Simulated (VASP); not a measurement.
A run of VASP 6.6.1 is set up as follows.

The input INCAR:

```
SYSTEM = ZrB2
ALGO = Normal
EDIFF = 1E-8
ENCUT = 500
GGA = CA
GGA_COMPAT = .FALSE.
IBRION = 8
ISIF = 2
ISMEAR = -1
LASPH = .TRUE.
LCHARG = .FALSE.
LREAL = .FALSE.
LWAVE = .FALSE.
NBANDS = 16
NELM = 120
NSW = 1
PREC = Accurate
SIGMA = 0.15
```

KPOINTS

```
k-points
0
G
  12 12 12
  0 0 0
```

POSCAR

```
ZrB2
1.0
    3.1675246585      0.0000000000      0.0000000000
   -1.5837623292      2.7431568213      0.0000000000
    0.0000000000      0.0000000000      3.5523880600
Zr B
1 2
Direct
    0.0000000000      0.0000000000      0.0000000000
    0.3333333333      0.6666666667      0.5000000000
    0.6666666667      0.3333333333      0.5000000000
```

Potentials or basis: VASP PAW LDA potentials, release 64 (Zr_sv, B).

Run with:

```console
$ cat potpaw_LDA.64/Zr_sv/POTCAR potpaw_LDA.64/B/POTCAR > POTCAR
$ mpirun -np 1 vasp_std > vasp.out
```

**Question.** Predict the highest phonon frequency at Γ.

**Answer.** 759 cm⁻¹.

Phonon frequencies in cm⁻¹ (negative: imaginary):
```
              q point                      frequencies
(0.000, 0.000, 0.000)  -1 -1 0 442 442 452 552 759 759
```

Caveat: the cell stands under pressure or tension, which shifts response properties.

The LDA phonon run behind this took 20 min of wall time on one MPI rank of virtual AMD Turin. The host was shared, so the time is rough.
